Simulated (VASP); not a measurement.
# WSe2 in VASP: relaxation of the atoms with PBEsol

Aim: the relaxation of the atoms of WSe2 with PBEsol.

All numbers are computed with VASP 6.6.1; they aren't measurements. Logs are shortened: lines on timing, memory, paths and dates and some standing lists are left out, and cuts for length are marked.

### Step 1. The cell of the first run

The cell holds a slab with vacuum, 15 atoms: a = 3.271 Å, b = 3.271 Å, c = 44.789 Å, α = 90.00°, β = 90.00°, γ = 120.00°.

### Step 2. Relaxation of the atoms, PBEsol

Input file INCAR:

```
SYSTEM = WSe2
  PREC = Accurate
  ENCUT = 520
  EDIFF = 1E-6
  ISMEAR = 0
  SIGMA = 0.05
  LREAL = Auto
  LASPH = .TRUE.
  NELM = 60
  ALGO = Normal
  ISIF = 2
  LWAVE = .FALSE.
  LCHARG = .FALSE.
  LDIPOL = .TRUE.
  IDIPOL = 3
  DIPOL = 0.5 0.5 0.500
  GGA = PS
  IBRION = 2
  NSW = 80
  EDIFFG = -0.02
  KPAR = 4
```

Input file KPOINTS:

```
Automatic mesh
0
G
  9 9 1
  0 0 0
```

Input file POSCAR:

```
WSe2
1.0
    3.2711504003      0.0000000000      0.0000000000
   -1.6355752001      2.8328993462      0.0000000000
    0.0000000000      0.0000000000     44.7891756116
Se W
10 5
Direct
    0.3333333333      0.6666666667      0.1674511731
    0.3333333333      0.6666666667      0.2421977774
    0.6666666667      0.3333333333      0.3150389355
    0.6666666667      0.3333333333      0.3897855398
    0.3333333333      0.6666666667      0.4626266978
    0.3333333333      0.6666666667      0.5373733022
    0.6666666667      0.3333333333      0.6102144602
    0.6666666667      0.3333333333      0.6849610645
    0.3333333333      0.6666666667      0.7578022226
    0.3333333333      0.6666666667      0.8325488269
    0.6666666667      0.3333333333      0.2048244753
    0.3333333333      0.6666666667      0.3524122376
    0.6666666667      0.3333333333      0.5000000000
    0.3333333333      0.6666666667      0.6475877624
    0.6666666667      0.3333333333      0.7951755247
```

Potentials or basis: VASP PAW PBE potentials, release 64 (Se, W_sv).

Launch:

```sh
$ cat potpaw_PBE.64/Se/POTCAR potpaw_PBE.64/W_sv/POTCAR > POTCAR
$ mpirun -np 4 vasp_std > vasp.out
```

OUTCAR:

```text
SYSTEM = WSe2
   PREC = Accurate
   ENCUT = 520
   EDIFF = 1E-6
   ISMEAR = 0
   LREAL = Auto
   LASPH = .TRUE.
   NELM = 60
   ISIF = 2
   GGA = PS
   IBRION = 2
   NSW = 80
   EDIFFG = -0.02

 ion  position               nearest neighbor table
   1  0.333  0.667  0.167-  11 2.52  11 2.52  11 2.52
   2  0.333  0.667  0.242-  11 2.52  11 2.52  11 2.52
   3  0.667  0.333  0.315-  12 2.52  12 2.52  12 2.52
   4  0.667  0.333  0.390-  12 2.52  12 2.52  12 2.52
   5  0.333  0.667  0.463-  13 2.52  13 2.52  13 2.52
   6  0.333  0.667  0.537-  13 2.52  13 2.52  13 2.52
   7  0.667  0.333  0.610-  14 2.52  14 2.52  14 2.52
   8  0.667  0.333  0.685-  14 2.52  14 2.52  14 2.52
   9  0.333  0.667  0.758-  15 2.52  15 2.52  15 2.52
  10  0.333  0.667  0.833-  15 2.52  15 2.52  15 2.52
  11  0.667  0.333  0.205-   2 2.52   2 2.52   2 2.52   1 2.52   1 2.52   1 2.52
  12  0.333  0.667  0.352-   3 2.52   3 2.52   3 2.52   4 2.52   4 2.52   4 2.52
  13  0.667  0.333  0.500-   5 2.52   6 2.52   5 2.52   6 2.52   5 2.52   6 2.52
  14  0.333  0.667  0.648-   8 2.52   8 2.52   8 2.52   7 2.52   7 2.52   7 2.52
  15  0.667  0.333  0.795-   9 2.52   9 2.52   9 2.52  10 2.52  10 2.52  10 2.52

  LATTYP: Found a hexagonal cell.
 ALAT       =     3.2711504003
 C/A-ratio  =    13.6921786316

  Lattice vectors:

 A1 = (   3.2711504003,   0.0000000000,   0.0000000000)
 A2 = (  -1.6355752001,   2.8328993462,   0.0000000000)
 A3 = (   0.0000000000,   0.0000000000,  44.7891756116)

Analysis of symmetry for initial positions (statically):
=====================================================================
 Subroutine PRICEL returns:
 Original cell was already a primitive cell.

 Routine SETGRP: Setting up the symmetry group for a
 hexagonal supercell.

 Subroutine GETGRP returns: Found 12 space group operations
 (whereof 12 operations were pure point group operations)
 out of a pool of 24 trial point group operations.

The static configuration has the point symmetry D_3h.

Analysis of symmetry for dynamics (positions and initial velocities):
=====================================================================
 Subroutine PRICEL returns:
 Original cell was already a primitive cell.

 Routine SETGRP: Setting up the symmetry group for a
 hexagonal supercell.

 Subroutine GETGRP returns: Found 12 space group operations
 (whereof 12 operations were pure point group operations)
 out of a pool of 24 trial point group operations.

The dynamic configuration has the point symmetry D_3h.

 Subroutine INISYM returns: Found 12 space group operations
 (whereof 12 operations are pure point group operations),
 and found     1 'primitive' translations

----------------------------------------------------------------------------------------

                                     Primitive cell

  volume of cell :     415.0541

  direct lattice vectors                    reciprocal lattice vectors
     3.271150400  0.000000000  0.000000000     0.305702850  0.176497623  0.000000000
    -1.635575200  2.832899346  0.000000000     0.000000000  0.352995245  0.000000000
     0.000000000  0.000000000 44.789175612     0.000000000  0.000000000  0.022326823

  length of vectors
     3.271150400  3.271150400 44.789175612     0.352995245  0.352995245  0.022326823

  position of ions in fractional coordinates (direct lattice)
     0.333333333  0.666666667  0.167451173
     0.333333333  0.666666667  0.242197777
     0.666666667  0.333333333  0.315038935
     0.666666667  0.333333333  0.389785540
     0.333333333  0.666666667  0.462626698
     0.333333333  0.666666667  0.537373302
     0.666666667  0.333333333  0.610214460
     0.666666667  0.333333333  0.684961065
     0.333333333  0.666666667  0.757802223
     0.333333333  0.666666667  0.832548827
     0.666666667  0.333333333  0.204824475
     0.333333333  0.666666667  0.352412238
[... 56 lines left out ...]
  0.222222  0.111111  0.000000     12.000000
  0.333333  0.111111  0.000000     12.000000
  0.444444  0.111111  0.000000      6.000000
  0.222222  0.222222  0.000000      6.000000
  0.333333  0.222222  0.000000     12.000000
  0.333333  0.333333  0.000000      2.000000
   k-points           NKPTS =     12   k-points in BZ     NKDIM =     12   number of bands    NBANDS=     78
   number of dos      NEDOS =    301   number of ions     NIONS =     15
   total plane-waves  NPLWV = 193536
   dimension x,y,z NGX =    24 NGY =   24 NGZ =  336
   dimension x,y,z NGXF=    48 NGYF=   48 NGZF=  672
   ions per type =              10   5
   NGX,Y,Z   is equivalent  to a cutoff of  12.20, 12.20, 12.47 a.u.
   NGXF,Y,Z  is equivalent  to a cutoff of  24.39, 24.39, 24.94 a.u.
 SYSTEM =  WSe2
   PREC   = accura    normal or accurate (medium, high low for compatibility)
   ISTART =      0    job   : 0-new  1-cont  2-samecut
   ICHARG =      2    charge: 1-file 2-atom 10-const
   ISPIN  =      1    spin polarized calculation?
   LNONCOLLINEAR =      F non collinear calculations
   LSORBIT =      F    spin-orbit coupling
   LASPH  =      T    aspherical Exc in radial PAW
   ENCUT  =  520.0 eV  38.22 Ry    6.18 a.u.   6.08  6.08 83.28*2*pi/ulx,y,z
   NELM   =     60;   NELMIN=  2; NELMDL= -5     # of ELM steps
   EDIFF  = 0.1E-05   stopping-criterion for ELM
   LREAL  =      T    real-space projection
   EDIFFG = -.2E-01   stopping-criterion for IOM
   NSW    =     80    number of steps for IOM
   IBRION =      2    ionic relax: 0-MD 1-quasi-New 2-CG
   NFREE  =      1    steps in history (QN), initial steepest desc. (CG)
   ISIF   =      2    stress and relaxation
   ISYM   =      2    0-nonsym 1-usesym 2-fastsym
   POTIM  = 0.5000    time-step for ionic-motion
   TEBEG  =    0.0;   TEEND  =   0.0 temperature during run
   PSTRESS=    0.0 pullay stress
   NELECT =     130.0000    total number of electrons
   NUPDOWN=      -1.0000    fix difference up-down
   EMIN   =  10.00;   EMAX   =-10.00  energy-range for DOS
   EFERMI =   0.00;   METHOD = LEGACY
   ISMEAR =     0;   SIGMA  =   0.05  broadening in eV -4-tet -1-fermi 0-gaus
   EFERMI_NEDOS =   21; number of points for ismear=-14 and -15
   IALGO  =     38    algorithm
   IMIX   =      4    mixing-type and parameters
     AMIX     =   0.40;   BMIX     =  1.00
     AMIX_MAG =   1.60;   BMIX_MAG =  1.00
  volume/ion in A,a.u.               =      27.67       186.73
  Fermi-wavevector in a.u.,A,eV,Ry     =   1.111786  2.100970 16.817715  1.236067
  Thomas-Fermi vector in A             =   2.248353
   LORBIT       =      0    0 simple, 1 ext, 2 COOP (PROOUT), +10 PAW based schemes
   GGA     = PS    functional components
   LHFCALC =     F    Hartree Fock is set to
   AEXX    =    0.0000 exact exchange contribution
   IVDW    =     0    specifies the selected vdW correction
   LEPSILON=     F    determine dielectric tensor
   LRPA    =     F    only Hartree local field effects (RPA)
 conjugate gradient relaxation of ions
 non-spin polarized calculation
 Gauss-broadening in eV      SIGMA  =   0.05
  energy-cutoff  :      520.00
  volume of cell :      415.05
 maximum number of plane-waves:     11292
   NGX = 13   NGY = 13   NGZ =167

--------------------------------------- Ionic step        1  -------------------------------------------

 number of electron     129.9999990 magnetization

 Free energy of the ion-electron system (eV)
  ---------------------------------------------------
  ext. energy  EPLUGINS =         0.00000000
  ---------------------------------------------------
  free energy    TOTEN  =      -116.34129983 eV

  energy without entropy =     -116.34129983  energy(sigma->0) =     -116.34129983

------------------------ aborting loop because EDIFF is reached ----------------------------------------

  FORCE on cell =-STRESS in cart. coord.  units (eV):
  Direction    XX          YY          ZZ          XY          YZ          ZX
  --------------------------------------------------------------------------------------
  -------------------------------------------------------------------------------------
  Total        0.6059456      0.6059456      0.9523667      0.0000000      0.0000000     -0.0000000
  in kB        2.3390500      2.3390500      3.6762926      0.0000000      0.0000000     -0.0000000
  external PRESSURE =       2.7847976 kB  Pullay stress =       0.0000000 kB
[... 134 lines left out ...]
--------------------------------------- Ionic step        4  -------------------------------------------

 number of electron     129.9999991 magnetization

 dipolmoment           0.000000      0.000000      0.000000 electrons x Angstroem

------------------------ aborting loop because EDIFF is reached ----------------------------------------

  FORCE on cell =-STRESS in cart. coord.  units (eV):
  Direction    XX          YY          ZZ          XY          YZ          ZX
  --------------------------------------------------------------------------------------
  -------------------------------------------------------------------------------------
  Total        0.1835678      0.1835678     -0.1190897      0.0000000      0.0000000      0.0000000
  in kB        0.7086020      0.7086020     -0.4597060      0.0000000      0.0000000      0.0000000
  external PRESSURE =       0.3191660 kB  Pullay stress =       0.0000000 kB
[... 36 lines left out ...]
--------------------------------------- Ionic step        5  -------------------------------------------

 number of electron     129.9999991 magnetization

 dipolmoment           0.000000      0.000000     -0.000000 electrons x Angstroem

 Free energy of the ion-electron system (eV)
  ---------------------------------------------------
  ext. energy  EPLUGINS =         0.00000000
  ---------------------------------------------------
  free energy    TOTEN  =      -116.34252766 eV

  energy without entropy =     -116.34252766  energy(sigma->0) =     -116.34252766

 E-fermi :   3.4157     XC(G=0):  -8.2059

 val. band max:        3.0653729620   @ k =   0.0000   0.0000   0.0000
 cond. band min:       4.2816989419   @ k =   0.2222   0.1111   0.0000
 fundamental gap:      1.2163259799
 Fermi energy:         3.4156857403

 k-point     1 :       0.0000    0.0000    0.0000
  band No.  band energies     occupation
      1     -71.0694      2.00000
      2     -71.0692      2.00000
      3     -71.0692      2.00000
      4     -71.0668      2.00000
      5     -71.0668      2.00000
      6     -35.3332      2.00000
[... 949 lines left out ...]
     76       6.3399      0.00000
     77       6.3481      0.00000
 [bands above 77 left out]

------------------------ aborting loop because EDIFF is reached ----------------------------------------

 vacuum level on the upper side and lower side of the slab       (xc-potential included)        -0.056        -0.056

  FORCE on cell =-STRESS in cart. coord.  units (eV):
  Direction    XX          YY          ZZ          XY          YZ          ZX
  --------------------------------------------------------------------------------------
  -------------------------------------------------------------------------------------
  Total        0.2122946      0.2122946     -0.0551518      0.0000000      0.0000000      0.0000000
  in kB        0.8194920      0.8194920     -0.2128952      0.0000000      0.0000000      0.0000000
  external PRESSURE =       0.4753629 kB  Pullay stress =       0.0000000 kB
[... 30 lines left out ...]
  FREE ENERGIE OF THE ION-ELECTRON SYSTEM (eV)
  ---------------------------------------------------
  free  energy   TOTEN  =      -116.3425276584 eV

  energy  without entropy=     -116.3425276584  energy(sigma->0) =     -116.34252766

 reached required accuracy - stopping structural energy minimisation

 vacuum level on the upper side and lower side of the slab         7.957         7.957
```

It took 6.3 min on 4 MPI ranks of Intel Xeon Platinum 8488C (Sapphire Rapids), shared host; peak memory 0.65 GiB.

Results:

| Property | Result |
| --- | --- |
| Free energy | -116.3425 eV |
| Energy gained by relaxing | 0.1 meV/atom |
| Ionic steps | 5 |
| Largest force after relaxing | 0.006 eV/Å |
| Band gap on the k mesh | 1.22 eV (least direct gap 1.61 eV) |

Forces on the atoms (eV/Å):
```
Se   0.000  0.000 -0.002
Se   0.000  0.000  0.002
Se   0.000  0.000 -0.002
Se   0.000  0.000 -0.006
Se   0.000  0.000  0.002
Se   0.000  0.000 -0.002
Se   0.000  0.000  0.006
Se   0.000  0.000  0.002
Se   0.000  0.000 -0.002
Se   0.000  0.000  0.002
W    0.000  0.000 -0.001
W    0.000  0.000 -0.004
W    0.000  0.000  0.000
W    0.000  0.000  0.004
W    0.000  0.000  0.001
```

Step by step:
```csv
step,energy change (eV),largest force (eV/Å),pressure (GPa)
1,0.0000,0.0911,0.28
2,-0.0012,0.0308,0.08
3,-0.0012,0.0327,0.07
4,-0.0012,0.0335,0.03
5,-0.0012,0.0064,0.05
```

Final structure:
```
CELL_PARAMETERS angstrom
3.27115 0.00000 0.00000
-1.63558 2.83290 0.00000
0.00000 0.00000 44.78918
ATOMIC_POSITIONS crystal
Se 0.33333 0.66667 0.16740
Se 0.33333 0.66667 0.24226
Se 0.66667 0.33333 0.31493
Se 0.66667 0.33333 0.38987
Se 0.33333 0.66667 0.46254
Se 0.33333 0.66667 0.53746
Se 0.66667 0.33333 0.61013
Se 0.66667 0.33333 0.68507
Se 0.33333 0.66667 0.75774
Se 0.33333 0.66667 0.83260
W 0.66667 0.33333 0.20481
W 0.33333 0.66667 0.35240
W 0.66667 0.33333 0.50000
W 0.33333 0.66667 0.64760
W 0.66667 0.33333 0.79519
```

Levels at points of the mesh, in eV from the valence-band top:
| k point | band 63 | band 64 | band 65 | band 66 | band 67 | band 68 |
| --- | --- | --- | --- | --- | --- | --- |
| (0.00, 0.00, 0.00) | -0.29 | -0.10 | 0.00 | 2.84 | 2.84 | 2.84 |

Caveat: the PAW data sets were made with another functional, which shifts forces and pressure a little; spin-orbit coupling is left out, which moves the levels of the heavy elements.
